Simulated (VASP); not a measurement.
# Al (P-1) in VASP: settings compared, part 2 of 3

VASP 6.6.1. Earlier steps stand in the parts before.

## 4. Single point, PBE+D3(BJ)

Contents of INCAR:

```
SYSTEM = Al
  PREC = Accurate
  ENCUT = 520
  EDIFF = 1E-7
  ISMEAR = -1
  SIGMA = 0.05
  LREAL = .FALSE.
  LASPH = .TRUE.
  NELM = 60
  ALGO = Normal
  ISIF = 2
  LWAVE = .FALSE.
  LCHARG = .FALSE.
  GGA = PE
  IVDW = 12
  NBANDS = 8
```

Contents of KPOINTS:

```
regular mesh
0
G
  11 12 12
  0 0 0
```

Contents of POSCAR:

```
Al
1.0
   -1.5759003900      1.6569236100      1.6579838500
    1.4794763400     -1.5976414500      1.5022776300
    1.6144548200      1.6361958800     -1.5987016800
Al
1
Direct
    0.0000000000      0.0000000000      0.0000000000
```

Potentials or basis: VASP PAW PBE potentials, release 64 (Al).

The run is started by

```
> cat potpaw_PBE.64/Al/POTCAR > POTCAR
> mpirun -np 1 vasp_std > vasp.out
```

OUTCAR:

```text
SYSTEM = Al
   PREC = Accurate
   ENCUT = 520
   EDIFF = 1E-7
   ISMEAR = -1
   LREAL = .FALSE.
   LASPH = .TRUE.
   NELM = 60
   ISIF = 2
   GGA = PE
   IVDW = 12
 IVDW          = 12

 ion  position               nearest neighbor table
   1  0.000  0.000  0.000-

  LATTYP: Found a triclinic cell.
 ALAT       =     2.6454010133
 B/A-ratio  =     1.6944159200
 C/A-ratio  =     1.0676998823
 COS(alpha) =     0.0003266186
 COS(beta)  =     0.3329699808
 COS(gamma) =     0.8117332543

  Lattice vectors:

 A1 = (   1.4794763400,  -1.5976414500,   1.5022776300)
 A2 = (  -0.1349784800,  -3.2338373300,   3.1009793100)
 A3 = (   1.5759003900,  -1.6569236100,  -1.6579838500)

Analysis of symmetry for initial positions (statically):
=====================================================================
 Subroutine PRICEL returns:
 Original cell was already a primitive cell.

 Routine SETGRP: Setting up the symmetry group for a
 triclinic supercell.

 Subroutine GETGRP returns: Found  2 space group operations
 (whereof  2 operations were pure point group operations)
 out of a pool of  2 trial point group operations.

The static configuration has the point symmetry S_2 .

Analysis of symmetry for dynamics (positions and initial velocities):
=====================================================================
 Subroutine PRICEL returns:
 Original cell was already a primitive cell.

 Routine SETGRP: Setting up the symmetry group for a
 triclinic supercell.

 Subroutine GETGRP returns: Found  2 space group operations
 (whereof  2 operations were pure point group operations)
 out of a pool of  2 trial point group operations.

The dynamic configuration has the point symmetry S_2 .

 Subroutine INISYM returns: Found  2 space group operations
 (whereof  2 operations are pure point group operations),
 and found     1 'primitive' translations

----------------------------------------------------------------------------------------

                                     Primitive cell

  volume of cell :      16.0761

  direct lattice vectors                    reciprocal lattice vectors
    -1.575900390  1.656923610  1.657983850     0.005979769  0.297994469  0.311021997
     1.479476340 -1.597641450  1.502277630     0.333519928 -0.009787513  0.326789278
     1.614454820  1.636195880 -1.598701680     0.319605524  0.299847346  0.004126893

  length of vectors
     2.824494350  2.645401013  2.799901496     0.430779693  0.467035941  0.438261512

  position of ions in fractional coordinates (direct lattice)
     0.000000000  0.000000000  0.000000000

  ion indices of the primitive-cell ions
   primitive index   ion index
                 1           1

----------------------------------------------------------------------------------------

 KPOINTS: regular mesh

Automatic generation of k-mesh.
 Grid dimensions read from file:
 generate k-points for:   11   12   12

 Generating k-lattice:

  Cartesian coordinates                     Fractional coordinates (reciprocal lattice)
     0.000543615  0.027090406  0.028274727     0.090909091  0.000000000  0.000000000
     0.027793327 -0.000815626  0.027232440     0.000000000  0.083333333 -0.000000000
     0.026633794  0.024987279  0.000343908     0.000000000 -0.000000000  0.083333333

  Length of vectors
     0.039161790  0.038919662  0.036521793

  Shift w.r.t. Gamma in fractional coordinates (k-lattice)
     0.000000000  0.000000000  0.000000000

 Subroutine IBZKPT returns following result:
 ===========================================

 Found    794 irreducible k-points:

 Following reciprocal coordinates:
            Coordinates               Weight
  0.000000  0.000000  0.000000      1.000000
  0.090909  0.000000  0.000000      2.000000
  0.181818  0.000000  0.000000      2.000000
  0.272727  0.000000  0.000000      2.000000
  0.363636 -0.000000  0.000000      2.000000
  0.454545  0.000000  0.000000      2.000000
[... 16 lines left out ...]
  0.454545  0.166667  0.000000      2.000000
 -0.454545  0.166667  0.000000      2.000000
 [... further k-points ...]
   k-points           NKPTS =    794   k-points in BZ     NKDIM =    794   number of bands    NBANDS=      8
   number of dos      NEDOS =    301   number of ions     NIONS =      1
   total plane-waves  NPLWV =  11520
   dimension x,y,z NGX =    24 NGY =   20 NGZ =   24
   dimension x,y,z NGXF=    48 NGYF=   40 NGZF=   48
   ions per type =               1
   NGX,Y,Z   is equivalent  to a cutoff of  14.13, 12.57, 14.25 a.u.
   NGXF,Y,Z  is equivalent  to a cutoff of  28.25, 25.14, 28.50 a.u.
 SYSTEM =  Al
   PREC   = accura    normal or accurate (medium, high low for compatibility)
   ISTART =      0    job   : 0-new  1-cont  2-samecut
   ICHARG =      2    charge: 1-file 2-atom 10-const
   ISPIN  =      1    spin polarized calculation?
   LNONCOLLINEAR =      F non collinear calculations
   LSORBIT =      F    spin-orbit coupling
   LASPH  =      T    aspherical Exc in radial PAW
   ENCUT  =  520.0 eV  38.22 Ry    6.18 a.u.   5.25  4.92  5.21*2*pi/ulx,y,z
   NELM   =     60;   NELMIN=  2; NELMDL= -5     # of ELM steps
   EDIFF  = 0.1E-06   stopping-criterion for ELM
   LREAL  =      F    real-space projection
   EDIFFG = 0.1E-05   stopping-criterion for IOM
   NSW    =      0    number of steps for IOM
   IBRION =     -1    ionic relax: 0-MD 1-quasi-New 2-CG
   NFREE  =      0    steps in history (QN), initial steepest desc. (CG)
   ISIF   =      2    stress and relaxation
   ISYM   =      2    0-nonsym 1-usesym 2-fastsym
   POTIM  = 0.5000    time-step for ionic-motion
   TEBEG  =    0.0;   TEEND  =   0.0 temperature during run
   PSTRESS=    0.0 pullay stress
   NELECT =       3.0000    total number of electrons
   NUPDOWN=      -1.0000    fix difference up-down
   EMIN   =  10.00;   EMAX   =-10.00  energy-range for DOS
   EFERMI =   0.00;   METHOD = LEGACY
   ISMEAR =    -1;   SIGMA  =   0.05  broadening in eV -4-tet -1-fermi 0-gaus
   EFERMI_NEDOS =   21; number of points for ismear=-14 and -15
   IALGO  =     38    algorithm
   IMIX   =      4    mixing-type and parameters
     AMIX     =   0.40;   BMIX     =  1.00
     AMIX_MAG =   1.60;   BMIX_MAG =  1.00
  volume/ion in A,a.u.               =      16.08       108.49
  Fermi-wavevector in a.u.,A,eV,Ry     =   0.935523  1.767883 11.907874  0.875204
  Thomas-Fermi vector in A             =   2.062440
   LORBIT       =      0    0 simple, 1 ext, 2 COOP (PROOUT), +10 PAW based schemes
   GGA     = PE    functional components
   LHFCALC =     F    Hartree Fock is set to
   AEXX    =    0.0000 exact exchange contribution
   IVDW    =    12    specifies the selected vdW correction
   LEPSILON=     F    determine dielectric tensor
   LRPA    =     F    only Hartree local field effects (RPA)
 non-spin polarized calculation
  energy-cutoff  :      520.00
  volume of cell :       16.08
 maximum number of plane-waves:       444
 NGX is ok and might be reduce to    24

 number of electron       3.0000000 magnetization

 Free energy of the ion-electron system (eV)
  ---------------------------------------------------
  ext. energy  EPLUGINS =         0.00000000
  ---------------------------------------------------
  free energy    TOTEN  =        -3.63135313 eV

  energy without entropy =       -3.62778734  energy(sigma->0) =       -3.62957023

 E-fermi :   8.2572     XC(G=0): -10.2931

 val. band max:        8.2565302269   @ k =   0.0000   0.3333   0.1667
 cond. band min:       8.2595483291   @ k =  -0.4545   0.2500   0.3333
 fundamental gap:      0.0030181022
 Fermi energy:         8.2572385552

 k-point     1 :       0.0000    0.0000    0.0000
  band No.  band energies     occupation
      1      -3.0387      2.00000
      2      20.7491      0.00000
      3      21.6165      0.00000
      4      22.1137      0.00000
      5      22.2744      0.00000
      6      22.7841      0.00000
      7      24.3008      0.00000
      8      24.3600      0.00000
[... 243 lines left out ...]
 k-point    24 :      -0.4545    0.1667    0.0000
  band No.  band energies     occupation
      1       1.2127      2.00000
      2       8.2859      0.72131
      3      13.2315      0.00000
      4      16.0249      0.00000
      5      21.1742      0.00000
      6      24.6502      0.00000
      7      27.6042      0.00000
      8      29.5725      0.00000

 [... further k-points ...]

------------------------ aborting loop because EDIFF is reached ----------------------------------------

 Edisp (eV)   -0.34514

 E8    (eV) :    -0.1542

  FORCE on cell =-STRESS in cart. coord.  units (eV):
  Direction    XX          YY          ZZ          XY          YZ          ZX
  --------------------------------------------------------------------------------------
  -------------------------------------------------------------------------------------
  Total       0.05064     0.19518     0.05049    -0.16392    -0.17929     0.28929
  in kB       5.04700    19.45234     5.03199   -16.33610   -17.86803    28.83093
  external pressure =        9.84 kB  Pullay stress =        0.00 kB

 VOLUME and BASIS-vectors are now :
 -----------------------------------------------------------------------------
  energy-cutoff  :      520.00
  volume of cell :       16.08
      direct lattice vectors                 reciprocal lattice vectors
    -1.575900390  1.656923610  1.657983850     0.005979769  0.297994469  0.311021997
     1.479476340 -1.597641450  1.502277630     0.333519928 -0.009787513  0.326789278
     1.614454820  1.636195880 -1.598701680     0.319605524  0.299847346  0.004126893

 POSITION                                       TOTAL-FORCE (eV/Angst)
 -----------------------------------------------------------------------------------
      0.00000      0.00000      0.00000        -0.000000      0.000000     -0.000000
 -----------------------------------------------------------------------------------
    total drift:                                0.000000     -0.000000      0.000000

  FREE ENERGIE OF THE ION-ELECTRON SYSTEM (eV)
  ---------------------------------------------------
  free  energy   TOTEN  =        -3.9764946173 eV

  energy  without entropy=       -3.9729288210  energy(sigma->0) =       -3.97471172
```

Wall time 21 s (1 thread of Intel Xeon 6975P-C (Granite Rapids), shared host); peak memory 0.2 GiB.

What came out:

```yaml
Free_energy: -3.9765 eV
Pressure: 1.0 GPa
Band_gap_on_the_k_mesh: zero (an odd number of electrons rules out a gap without spin polarisation)
Dispersion_energy_per_atom: -0.345 eV
```

Levels at points of the mesh, in eV from the Fermi level:
| k point | band 1 | band 2 | band 3 | band 4 | band 5 |
| --- | --- | --- | --- | --- | --- |
| (0.00, 0.00, 0.00) | -11.30 | 12.49 | 13.36 | 13.86 | 14.02 |
| (0.00, 0.50, 0.00) | -3.89 | -2.92 | 7.15 | 7.48 | 9.06 |
| (0.00, 0.00, 0.50) | -4.54 | -4.15 | 7.98 | 8.19 | 11.40 |
| (0.00, 0.50, 0.50) | -4.36 | -3.75 | 8.51 | 8.84 | 10.89 |

Caveat: three body term missing.

## 5. Relaxation of cell and atoms, PBE

Contents of INCAR:

```
PREC = Accurate ; ENCUT = 600
EDIFF = 1E-6 ; ISMEAR = -1
SIGMA = 0.05 ; LREAL = False
LASPH = True ; NELM = 100
ALGO = Normal ; ISIF = 3
LWAVE = False ; LCHARG = False
GGA = PE ; IBRION = 2
NSW = 60 ; EDIFFG = -0.01
```

Contents of KPOINTS:

```
regular mesh
0
Gamma
  11 12 12
```

POSCAR is that of step 4.

The run is started by

```
> cat potpaw_PBE.64/Al/POTCAR > POTCAR
> mpirun -np 1 vasp_std > vasp.out
```

Run time: 3.2 min. Hardware: 1 thread of Intel Xeon 6975P-C (Granite Rapids), shared host; peak memory 0.2 GiB.

It converged, with:

| Quantity | Value |
| --- | --- |
| Free energy | -3.7537 eV |
| Relaxed volume | 16.48 Å³/atom |
| Relaxed cell | a = 2.815 Å, b = 2.865 Å, c = 2.866 Å, α = 120.03°, β = 90.05°, γ = 119.38° |
| Space group after relaxing (to 0.1 Å) | Fm-3m (No. 225) |
| Energy gained by relaxing | 122.3 meV/atom |
| Ionic steps | 29 |
| Pressure after relaxing | 0.0 GPa |
| Band gap on the k mesh | zero (an odd number of electrons rules out a gap without spin polarisation) |

Stress tensor (GPa, compression positive):
```
-0.01  0.00  0.00
 0.00  0.06  0.03
 0.00  0.03 -0.03
```

The path:
```
step  energy change (eV)  largest force (eV/Å)  pressure (GPa)  volume (Å³)
   1              0.0000                0.0000            4.56        16.08
   2             -0.0205                0.0000           -0.87        17.16
   3             -0.0205                0.0000           -0.78        17.13
   4             -0.0244                0.0000           -0.56        17.04
   5             -0.0272                0.0000           -0.21        16.94
   6             -0.0340                0.0000            0.65        16.72
   7             -0.0401                0.0000            3.35        16.24
   8             -0.0410                0.0000            3.38        16.23
   9             -0.0438                0.0000            3.51        16.22
  10             -0.0473                0.0000            3.79        16.19
  11             -0.0482                0.0000            4.41        16.11
  12             -0.0489                0.0000            4.13        16.14
  13             -0.0532                0.0000            3.79        16.19
  14             -0.0645                0.0000            2.77        16.34
  15             -0.0796                0.0000            0.88        16.64
  16             -0.0904                0.0000           -2.19        17.21
  17             -0.0974                0.0000           -1.92        17.09
  18             -0.1108                0.0000           -0.78        16.73
  19             -0.1126                0.0000           -0.11        16.56
  20             -0.1127                0.0000            0.16        16.50
  21             -0.1166                0.0000            0.15        16.47
  22             -0.1197                0.0000            0.49        16.39
  23             -0.1206                0.0000            0.32        16.42
  24             -0.1207                0.0000            0.35        16.42
  25             -0.1217                0.0000            0.03        16.48
  26             -0.1220                0.0000           -0.30        16.55
  27             -0.1222                0.0000           -0.07        16.50
  28             -0.1223                0.0000           -0.04        16.49
  29             -0.1223                0.0000            0.01        16.48
```

Final structure:
```yaml
crystal:
  lattice:
    - [-1.39822, 1.98662, 1.42237]
    - [1.42375, -2.02387, 1.44421]
    - [1.44057, 2.02908, -1.42236]
  atoms:
    - { symbol: Al, position: [0.00000, 0.00000, 0.00000] }
```

Levels at points of the mesh, in eV from the Fermi level:
```
           k point  band 1  band 2  band 3  band 4  band 5
(0.00, 0.00, 0.00)  -11.10   12.45   12.54   13.03   13.84
(0.00, 0.50, 0.00)   -3.04   -1.79    5.41    5.53    6.19
(0.00, 0.00, 0.50)   -4.59   -4.44   11.24   11.26   11.90
(0.00, 0.50, 0.50)   -4.60   -4.45   11.26   11.29   11.91
```

(Part 2 of 3 ends here.)

The gap in the log of VASP goes by the Fermi energy; the results here count the filled bands.